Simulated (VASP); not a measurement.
# Si in VASP: a series of runs, part 2 of 2

VASP 6.6.1. The steps go on from the part before.

**3. Single point, PBE (atoms displaced along a vibrational mode)**

INCAR reads:

```
PREC = Accurate ; ENCUT = 520
EDIFF = 1E-6 ; ISMEAR = 0
SIGMA = 0.05 ; LREAL = F
LASPH = T ; NELM = 60
ALGO = Normal ; ISIF = 2
LWAVE = F ; LCHARG = F
GGA = PE ; NBANDS = 16
```

KPOINTS reads:

```
Automatic mesh
0
Gamma
  10 10 10
```

POSCAR reads:

```
Si
1.0
   -3.3455832176      3.3455832176      1.9304179803
    3.3455832176     -3.3455832176      1.9304179803
    3.3455832176      3.3455832176     -1.9304179803
Si
4
Direct
    0.1664887805      0.1664887805      0.3572210152
    0.8092677652      0.8092677652      0.6427789848
    0.1907322348      0.8335112195      0.0000000000
    0.8335112195      0.1907322348      0.0000000000
```

Potentials or basis: VASP PAW PBE potentials, release 64 (Si).

Started as:

```console
cat potpaw_PBE.64/Si/POTCAR > POTCAR
mpirun -np 1 vasp_std > vasp.out
```

OUTCAR:

```text
PREC = Accurate
   ENCUT = 520
   EDIFF = 1E-6
   ISMEAR = 0
   LREAL = F
   LASPH = T
   NELM = 60
   ISIF = 2
   GGA = PE

 ion  position               nearest neighbor table
   1  0.166  0.166  0.357-   2 2.36   2 2.36   3 2.39   4 2.39
   2  0.809  0.809  0.643-   1 2.36   1 2.36   4 2.39   3 2.39
   3  0.191  0.834  0.000-   4 2.36   4 2.36   1 2.39   2 2.39
   4  0.834  0.191  0.000-   3 2.36   3 2.36   1 2.39   2 2.39

  LATTYP: Found a body centered tetragonal cell.
 ALAT       =     6.6911664352
 C/A-ratio  =     0.5770049210

  Lattice vectors:

 A1 = (  -3.3455832176,   3.3455832176,   1.9304179803)
 A2 = (   3.3455832176,  -3.3455832176,   1.9304179803)
 A3 = (   3.3455832176,   3.3455832176,  -1.9304179803)

Analysis of symmetry for initial positions (statically):
=====================================================================
 Subroutine PRICEL returns:
 Original cell was already a primitive cell.

 Routine SETGRP: Setting up the symmetry group for a
 body centered tetragonal supercell.

[... 165 lines left out ...]
  ext. energy  EPLUGINS =         0.00000000
  ---------------------------------------------------
  free energy    TOTEN  =       -21.28563594 eV

  energy without entropy =      -21.28563594  energy(sigma->0) =      -21.28563594

 E-fermi :   5.4770     XC(G=0):  -9.0216

 val. band max:        5.2854501159   @ k =   0.5000   0.5000   0.5000
 cond. band min:       5.6790745793   @ k =  -0.1000  -0.2000   0.1000
 fundamental gap:      0.3936244634
 Fermi energy:         5.4769540411

 k-point     1 :       0.0000    0.0000    0.0000
  band No.  band energies     occupation
      1      -6.6429      2.00000
      2      -2.4985      2.00000
      3      -0.2388      2.00000
      4      -0.2388      2.00000
      5       1.5949      2.00000
      6       3.8344      2.00000
[... 433 lines left out ...]
      3      -1.7677      2.00000
      4       0.2759      2.00000
      5       1.1642      2.00000
      6       2.3823      2.00000
[... 8 lines left out ...]
     15      11.3828      0.00000
     16      12.0479      0.00000

 [... further k-points ...]
[... 5 lines left out ...]
  --------------------------------------------------------------------------------------
  -------------------------------------------------------------------------------------
  Total       -0.0818269     -0.0818269     -0.0521310      0.0000000      0.0000000     -0.0000000
  in kB       -1.5168814     -1.5168814     -0.9663887      0.0000000      0.0000000     -0.0000000
  external PRESSURE =      -1.3333839 kB  Pullay stress =       0.0000000 kB

 VOLUME and BASIS-vectors are now :
 -----------------------------------------------------------------------------
  energy-cutoff  :      520.00
  volume of cell :       86.43
      direct lattice vectors                 reciprocal lattice vectors
    -3.345583218  3.345583218  1.930417980     0.000000000  0.149450774  0.259011263
     3.345583218 -3.345583218  1.930417980     0.149450774  0.000000000  0.259011263
     3.345583218  3.345583218 -1.930417980     0.149450774  0.149450774  0.000000000

 POSITION                                       TOTAL-FORCE (eV/Angst)
 -----------------------------------------------------------------------------------
      1.19511      1.19511     -0.04680        -0.012822     -0.012822      0.105807
      2.15047      2.15047      1.88362         0.012822      0.012822      0.105807
      2.15047     -2.15047      1.97722         0.012822     -0.012822     -0.105807
     -2.15047      2.15047      1.97722        -0.012822      0.012822     -0.105807
 -----------------------------------------------------------------------------------
    total drift:                               -0.000000     -0.000000     -0.000000

  FREE ENERGIE OF THE ION-ELECTRON SYSTEM (eV)
  ---------------------------------------------------
  free  energy   TOTEN  =       -21.2856359419 eV

  energy  without entropy=      -21.2856359419  energy(sigma->0) =      -21.28563594
```

OSZICAR:

```text
N       E                     dE             d eps       ncg     rms          rms(c)
DAV:   1     0.253514542413E+02    0.25351E+02   -0.57900E+03  3264   0.808E+02
DAV:   2    -0.198553868232E+02   -0.45207E+02   -0.40511E+02  4464   0.117E+02
DAV:   3    -0.216707026482E+02   -0.18153E+01   -0.18016E+01  4432   0.221E+01
DAV:   4    -0.216934192395E+02   -0.22717E-01   -0.22713E-01  4064   0.319E+00
DAV:   5    -0.216938826512E+02   -0.46341E-03   -0.46340E-03  4488   0.434E-01    0.666E+00
DAV:   6    -0.214045549139E+02    0.28933E+00   -0.13756E-01  3840   0.178E+00    0.404E+00
DAV:   7    -0.212812624395E+02    0.12329E+00   -0.25189E-01  4080   0.243E+00    0.336E-01
DAV:   8    -0.212844419967E+02   -0.31796E-02   -0.25204E-02  3808   0.843E-01    0.167E-01
DAV:   9    -0.212853701322E+02   -0.92814E-03   -0.17134E-03  4480   0.232E-01    0.918E-02
DAV:  10    -0.212855861321E+02   -0.21600E-03   -0.29858E-04  3976   0.877E-02    0.354E-02
DAV:  11    -0.212856333819E+02   -0.47250E-04   -0.64444E-05  4344   0.436E-02    0.723E-03
DAV:  12    -0.212856358249E+02   -0.24430E-05   -0.29627E-06  4128   0.942E-03    0.217E-03
DAV:  13    -0.212856359419E+02   -0.11701E-06   -0.74187E-07  3608   0.456E-03
   1 F= -.21285636E+02 E0= -.21285636E+02  d E =-.420894E-10
```

Run time: 2.3 min. Hardware: 1 thread of Intel Xeon 6975P-C, shared host; peak memory 0.28 GiB.

Results:

- Free energy: -21.2856 eV
- Pressure: -0.1 GPa
- Largest force: 0.107 eV/Å
- Band gap on the k mesh: 0.39 eV (least direct gap 0.49 eV)

Forces in eV/Å, atoms in the order of the input:
```
Si  -0.013 -0.013  0.106
Si   0.013  0.013  0.106
Si   0.013 -0.013 -0.106
Si  -0.013  0.013 -0.106
```

Levels at points of the mesh, in eV from the valence-band top:
```tsv
k point	band 5	band 6	band 7	band 8	band 9	band 10	band 11	band 12
(0.00, 0.00, 0.00)	-3.69	-1.45	-1.45	-0.54	1.45	1.56	1.56	2.33
(0.50, 0.00, 0.00)	-4.27	-3.42	-2.32	-1.40	0.88	2.35	3.04	3.49
(0.50, 0.50, 0.00)	-2.78	-1.95	-1.84	-1.58	1.63	1.94	1.97	3.94
(0.50, 0.50, 0.50)	-2.87	-0.27	0.00	0.00	0.49	3.01	3.45	4.01
```

Caveat: the cell differs from its parent crystal (atoms displaced along a vibrational mode). A k mesh can miss the band edges.

**4. Single point, PBE**

INCAR reads:

```
PREC     = Accurate       # precision mode
ENCUT    = 520            # plane-wave cutoff, eV
EDIFF    = 1E-6           # SCF threshold, eV
ISMEAR   = 0              # smearing method
SIGMA    = 0.05           # smearing width, eV
LREAL    = False          # projectors in reciprocal space
LASPH    = True           # aspherical terms in the spheres
NELM     = 80             # most SCF steps
ALGO     = Normal         # electronic algorithm
ISIF     = 2              # what is computed and relaxed
LWAVE    = False          # write WAVECAR
LCHARG   = True           # write CHGCAR
GGA      = PE             # functional
LELF     = True           # ELF
LVHAR    = True         
NBANDS   = 16             # bands
```

KPOINTS is that of step 3.

POSCAR reads:

```
Si
1.0
   -3.3455832176      3.3455832176      1.9304179803
    3.3455832176     -3.3455832176      1.9304179803
    3.3455832176      3.3455832176     -1.9304179803
Si
4
Direct
    0.1786105076      0.1786105076      0.3572210153
    0.8213894924      0.8213894924      0.6427789847
    0.1786105076      0.8213894924      0.0000000000
    0.8213894924      0.1786105076      0.0000000000
```

Started as:

```console
cat potpaw_PBE.64/Si/POTCAR > POTCAR
mpirun -np 1 vasp_std > vasp.out
```

Wall time 2.2 min (1 thread of Intel Xeon 6975P-C, shared host); peak memory 0.29 GiB.

Results (log left out):

```yaml
Free_energy: -21.2955 eV
Pressure: -0.1 GPa
Band_gap_on_the_k_mesh: 0.41 eV (least direct gap 0.44 eV)
```

Levels at points of the mesh, in eV from the valence-band top:
```
           k point  band 6  band 7  band 8  band 9  band 10  band 11
(0.00, 0.00, 0.00)   -1.44   -1.44   -0.54    1.46     1.57     1.57
(0.50, 0.00, 0.00)   -3.42   -2.32   -1.40    0.89     2.36     3.05
(0.50, 0.50, 0.00)   -1.94   -1.83   -1.57    1.65     1.95     1.97
(0.50, 0.50, 0.50)   -0.20    0.00    0.00    0.44     3.04     3.46
```

A k mesh can miss the band edges.

**5. Single point, PBE (atoms displaced along a vibrational mode, the cell strained)**

INCAR reads:

```
SYSTEM = Si
  PREC = Accurate
  ENCUT = 520
  EDIFF = 1E-6
  ISMEAR = 0
  SIGMA = 0.05
  LREAL = .FALSE.
  LASPH = .TRUE.
  NELM = 80
  ALGO = Normal
  ISIF = 2
  LWAVE = .FALSE.
  LCHARG = .FALSE.
  GGA = PE
  NBANDS = 16
```

KPOINTS reads:

```
regular mesh
0
G
  10 10 10
  0 0 0
```

POSCAR reads:

```
Si
1.0
   -3.3733515583      3.3733515583      1.9464404495
    3.3733515583     -3.3733515583      1.9464404495
    3.3733515583      3.3733515583     -1.9464404495
Si
4
Direct
    0.1725496441      0.1725496441      0.3572210152
    0.8153286288      0.8153286288      0.6427789848
    0.1846713712      0.8274503559      0.0000000000
    0.8274503559      0.1846713712      0.0000000000
```

Started as:

```console
cat potpaw_PBE.64/Si/POTCAR > POTCAR
mpirun -np 1 vasp_std > vasp.out
```

Run time: 2.2 min. Hardware: 1 thread of Intel Xeon 6975P-C, shared host; peak memory 0.29 GiB.

Results (log left out):

```
Free energy            : -21.2788 eV
Pressure               : -2.0 GPa
Largest force          : 0.068 eV/Å
Band gap on the k mesh : 0.44 eV (least direct gap 0.48 eV)
```

Forces on the atoms (eV/Å):
```
Si  -0.027 -0.027  0.057
Si   0.027  0.027  0.057
Si   0.027 -0.027 -0.057
Si  -0.027  0.027 -0.057
```

Stress tensor (GPa, compression positive):
```
-1.97  0.00  0.00
 0.00 -1.97  0.00
 0.00  0.00 -2.05
```

Levels at points of the mesh, in eV from the valence-band top:
| k point | band 6 | band 7 | band 8 | band 9 | band 10 | band 11 |
| --- | --- | --- | --- | --- | --- | --- |
| (0.00, 0.00, 0.00) | -1.41 | -1.41 | -0.52 | 1.49 | 1.51 | 1.51 |
| (0.50, 0.00, 0.00) | -3.33 | -2.26 | -1.37 | 0.93 | 2.33 | 3.07 |
| (0.50, 0.50, 0.00) | -1.90 | -1.78 | -1.53 | 1.62 | 1.95 | 1.97 |
| (0.50, 0.50, 0.50) | -0.22 | 0.00 | 0.00 | 0.48 | 2.75 | 3.42 |

Caveat: the cell differs from its parent crystal (atoms displaced along a vibrational mode, the cell strained). A k mesh can miss the band edges.

**6. Summary**

```tsv
cell	gap on the mesh (eV)	pressure (GPa)	largest force (eV/Å)
a = 5.110 Å, angles 98.2, 98.2, 135.6°, 4 atoms, atomic positions A	0.40	-0.1	0.05
a = 5.110 Å, angles 98.2, 98.2, 135.6°, 4 atoms, atomic positions B	0.39	-0.1	0.11
a = 5.110 Å, angles 98.2, 98.2, 135.6°, 4 atoms, atomic positions C	0.41	-0.1	-
a = 5.152 Å, angles 98.2, 98.2, 135.6°, 4 atoms, atomic positions A	0.44	-2.0	0.07
```

Alike in all rows: task single point; level PBE; potentials or basis VASP PAW PBE potentials, release 64 (Si); no spin polarisation; k mesh 10 × 10 × 10; cutoff (eV) 520; smearing gaussian 0.05 eV.

Total energies depend on the potentials used, so only differences within one code and one set of settings carry meaning.
